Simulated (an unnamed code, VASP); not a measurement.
# One calculation of MoS2, two programs

The input INCAR:

```
SYSTEM = MoS2
PREC     = Accurate       ! precision mode
ENCUT    = 450            ! plane-wave cutoff, eV
EDIFF    = 1E-7           ! SCF threshold, eV
ISMEAR   = 0              ! smearing method
SIGMA    = 0.05           ! smearing width, eV
LREAL    = .FALSE.        ! projectors in reciprocal space
LASPH    = .TRUE.         ! aspherical terms in the spheres
NELM     = 120            ! most SCF steps
ALGO     = Normal         ! electronic algorithm
ISIF     = 2              ! what is computed and relaxed
LWAVE    = .FALSE.        ! write WAVECAR
LCHARG   = .FALSE.        ! write CHGCAR
LDIPOL   = .TRUE.       
IDIPOL   = 3            
DIPOL    = 0.5 0.5 0.500
GGA      = PE             ! functional
IVDW     = 12             ! dispersion correction
IBRION   = 2              ! ionic algorithm
NSW      = 60             ! ionic steps
EDIFFG   = -0.04          ! ionic threshold
GGA_COMPAT= .FALSE.      
NELMIN   = 4            
NELMDL   = -8
```

The input KPOINTS:

```
Automatic mesh
0
G
  9 9 1
  0 0 0
```

The input POSCAR:

```
MoS2
1.0
    3.1536628154      0.0000000000      0.0000000000
   -1.5768314077      2.7311521131      0.0000000000
    0.0000000000      0.0000000000     21.1346344205
Mo S
1 2
Direct
    0.0000000000      0.0000000000      0.5000000036
    0.3333333333      0.6666666667      0.5741587093
    0.3333333333      0.6666666667      0.4258412907
```

Input for the unnamed code:

```yaml
crystal:
  lattice:
    - [3.1536628154, 0.0, 0.0]
    - [-1.5768314077, 2.7311521131, 0.0]
    - [0.0, 0.0, 21.1346344205]
  atoms:
    - { symbol: Mo, position: [0.0, 0.0, 0.5000000036] }
    - { symbol: S, position: [0.3333333333, 0.6666666667, 0.5741587093] }
    - { symbol: S, position: [0.3333333333, 0.6666666667, 0.4258412907] }
basis:
  ecutwfc: 420
  fft_grid_basis: typed
kpoints:
  mp_grid: { grid: [9, 9, 1] }
hamiltonian:
  xc: pbe
  dispersion: d3bj
scf:
  occupations: { method: gaussian, width: 0.05 }
output:
  forces: true
  eigenvalues: true
efield:
  axis: 3
  dipole_correction: true
  ramp_width: 0.04
relax:
  adjacent_minimum: "off"
  f_tol: 0.04
  max_steps: 40
```

Alike in both runs: task relaxation of the atoms; functional PBE; dispersion D3(BJ); k mesh 9 × 9 × 1; occupations gaussian, width 0.05 eV; no spin polarisation.

|  | VASP | unnamed code |
| --- | --- | --- |
| version | VASP 6.6.1 | unnamed code |
| potentials or method | VASP PAW PBE potentials, release 64 (Mo_sv, S) | scalar-relativistic, plane waves, PAW |
| plane-wave cutoff (eV) | 450 | 420 |
| valence electrons in the cell | 26 | 26 |

|  | VASP | unnamed code | unnamed code less VASP |
| --- | --- | --- | --- |
| gap on the k mesh at the Fermi level, each at its own relaxed structure (eV) | 1.78 | 1.78 | -0.004 |

Noted on VASP's run: the relaxation stopped at its first step, so nothing moved.

Cost of the runs:

- unnamed code: 5.4 s of wall time on 1 thread of an Intel Xeon Platinum 8488C (Sapphire Rapids), started by `dft run input.yaml --threads 1 --pin off --max-ram 2211MiB --backend cpu --events-out ev --progress --plain --runs-dir out`.

Each time is that of a single run on a shared host, so it is rough. The unnamed code's time covers its whole relaxation, of 2 steps. The unnamed code was a development build. These times show the scale of the cost.
